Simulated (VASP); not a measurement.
# Ti9S: single point with PBE

System: Ti9S, a slab with vacuum.

```
Ti S
1.0
     2.83197    0.00000    0.00000
     0.00000    7.93166    0.00000
     0.00000    0.00000   19.92688
Ti S
9 1
Direct
  0.00000 0.50000 0.20073
  0.50000 0.16667 0.20073
  0.50000 0.83333 0.20073
  0.00000 0.00000 0.31221
  0.50000 0.66849 0.31087
  0.50000 0.33151 0.31087
  0.00000 0.50000 0.41776
  0.50000 0.16664 0.42289
  0.50000 0.83336 0.42289
  0.66667 0.33330 0.51071
```

| Property | Result |
| --- | --- |
| Program | VASP 6.6.1 |
| Task | single point |
| Functional | PBE |
| Potentials or basis | VASP PAW PBE potentials, release 64 (Ti_sv, S) |
| Cutoff | 520 eV |
| k mesh | 9 × 4 × 1 |
| Occupations | gaussian, width 0.1 eV |
| Spin | no spin polarisation |
| Dipole correction | yes |
| Further INCAR settings | ALGO = Normal; EDIFF = 1e-07; NBANDS = 68 |

| Item | Value |
| --- | --- |
| Largest force | 1.173 eV/Å |
| Band gap on the k mesh | zero (bands 57 and 58 overlap by 0.29 eV) |

Forces on the atoms (eV/Å):
```
Ti  -0.009  0.067  0.271
Ti   0.005 -0.075 -0.045
Ti   0.005 -0.035 -0.164
Ti  -0.021 -0.133 -0.272
Ti   0.028  0.005 -0.149
Ti   0.017  0.025 -0.159
Ti   0.111  0.085  0.950
Ti  -0.803 -0.576 -0.427
Ti   0.033 -0.347 -0.010
S    0.636  0.985  0.005
```

Levels at points of the mesh, in eV from the Fermi level:
```csv
k point,band 54,band 55,band 56,band 57,band 58,band 59,band 60,band 61
"(0.00, 0.00, 0.00)",-0.29,-0.20,-0.17,-0.11,-0.06,0.09,0.17,0.29
"(0.00, 0.50, 0.00)",-0.35,-0.19,-0.12,0.12,0.18,0.27,0.31,0.47
```

Wall time 17 min on 1 thread of AMD EPYC 9R45 96-Core Processor (Zen 5), on a shared host, peak memory 0.69 GiB.
